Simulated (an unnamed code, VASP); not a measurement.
# One calculation of Ir, two programs

```
Ir
1.0
     1.93072   -4.24195    0.00000
     1.93072    4.24195    0.00000
     0.00000    0.00000    3.84390
Ir
4
Direct
  0.14432 0.85568 0.99993
  0.64432 0.35568 0.50007
  0.85568 0.14432 0.00007
  0.35568 0.64432 0.49993
```

Alike in both runs: functional r2SCAN; k mesh 6 × 6 × 4; occupations gaussian, width 0.1 eV; no spin polarisation.

The unnamed code relaxed the structure, and its values are those at the end. VASP's run is a single point on that final structure, the one shown.

```csv
,VASP,unnamed code
version,VASP 6.6.1,unnamed code
potentials or method,"VASP PAW PBE potentials, release 64 (Ir)","scalar-relativistic, plane waves, PAW"
plane-wave cutoff (eV),520,500
valence electrons in the cell,36,68
```

The unnamed code gave:

| Quantity | Value |
| --- | --- |
| gap on the k mesh at the Fermi level (eV) | none |
| pressure (GPa) | 0.1 |
| rms of the force components (eV/Å) | 0.002 |

Problem. Which values does VASP return?

Solution. gap on the k mesh at the Fermi level (eV): none; pressure (GPa): 2.0; rms of the force components (eV/Å): 0.040.

VASP's potentials were made for PBE, not for r2SCAN. A gap of «none» marks a metal or a gap that the smearing closes. VASP's potentials hold 36 valence electrons a cell and the unnamed code's 68, so a difference there can come from the potentials and not from the codes.

The k mesh is coarse, so the values compare programs but aren't converged. Spin-orbit coupling is off throughout.
